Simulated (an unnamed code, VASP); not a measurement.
PbO: VASP beside the unnamed code

```
Pb O
1.0
     4.05660    0.00000    0.00000
     0.00000    4.05660    0.00000
     0.00000    0.00000    5.59532
Pb O
2 2
Direct
  0.00000 0.50000 0.21271
  0.50000 0.00000 0.78729
  0.00000 0.00000 0.00000
  0.50000 0.50000 0.00000
```

Alike in both runs: functional PBE; k mesh 8 × 8 × 6; occupations gaussian, width 0.02 eV; no spin polarisation.

The unnamed code relaxed the structure, and its values are those at the end. VASP's run is a single point on that final structure, the one shown.

|  | VASP | unnamed code |
| --- | --- | --- |
| version | VASP 6.6.1 | unnamed code |
| potentials or method | VASP PAW PBE potentials, release 64 (Pb_d, O) | scalar-relativistic, plane waves, PAW |
| plane-wave cutoff (eV) | 600 | 420 |
| valence electrons in the cell | 40 | 40 |

|  | VASP | unnamed code | unnamed code less VASP |
| --- | --- | --- | --- |
| gap on the k mesh at the Fermi level (eV) | 1.81 | 1.80 | -0.004 |
| least direct gap on the mesh (eV) | 1.90 | 1.91 | +0.011 |
| pressure (GPa) | 0.0 | 0.0 | -0.03 |
| rms of the force components (eV/Å) | 0.013 | 0.001 | -0.0117 |

Spin-orbit coupling is off throughout.

Run times:

- unnamed code: 130 s of wall time on 1 thread of an Arm Neoverse V1, started by `dft run input.yaml --threads 1 --pin off --max-ram 3072MiB --backend cpu --events-out ev --progress --plain --runs-dir out`.

Each time is that of a single run on a host shared with other jobs, which can slow it. The unnamed code's time covers its whole relaxation, of 14 steps. The unnamed code was a development build. These times show the scale of the cost.
